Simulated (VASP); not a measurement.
Here is a VASP 6.6.1 calculation.

File INCAR:

```
SYSTEM = CSO
PREC = Accurate
ENCUT = 600
EDIFF = 1E-7
ISMEAR = 0
SIGMA = 0.01
LREAL = .False.
LASPH = .True.
NELM = 120
ALGO = Normal
ISIF = 3
LWAVE = .False.
LCHARG = .False.
GGA = CA
IBRION = 2
NSW = 80
EDIFFG = -0.002
PSTRESS = 27.0
GGA_COMPAT = .False.
NELMIN = 4
```

File KPOINTS:

```
regular mesh
0
Gamma
  6 6 6
  0 0 0
```

The input POSCAR:

```
CSO
1.0
    2.7060086889      1.5623148450      1.8308501045
   -2.7060086889      1.5623148450      1.8308501045
    0.0000000000     -3.1246296899      1.8308501045
C S O
1 1 1
Direct
    0.8003229863      0.8003229863      0.8003229863
    0.5180135106      0.5180135106      0.5180135106
    1.0118635031      1.0118635031      1.0118635031
```

Potentials or basis: VASP PAW LDA potentials, release 64 (C, S, O).

The run is started by

```sh
$ cat potpaw_LDA.64/C/POTCAR potpaw_LDA.64/S/POTCAR potpaw_LDA.64/O/POTCAR > POTCAR
$ mpirun -np 1 vasp_std > vasp.out
```

(1) Estimate the space group after relaxing (to 0.1 Å).

(2) What does it give for the band gap on the k mesh?

## Answers

(1) R3m (No. 160).

(2) 3.85 eV (least direct gap 4.02 eV).

Caveat: the cell is relaxed towards a set pressure, so the run minimises the enthalpy, not the energy.

The LDA cell relaxation behind this (3 atoms in its input) took 4.9 min of wall time on one MPI rank of Intel Xeon 8481C. The host was shared with other jobs, which can slow a run.
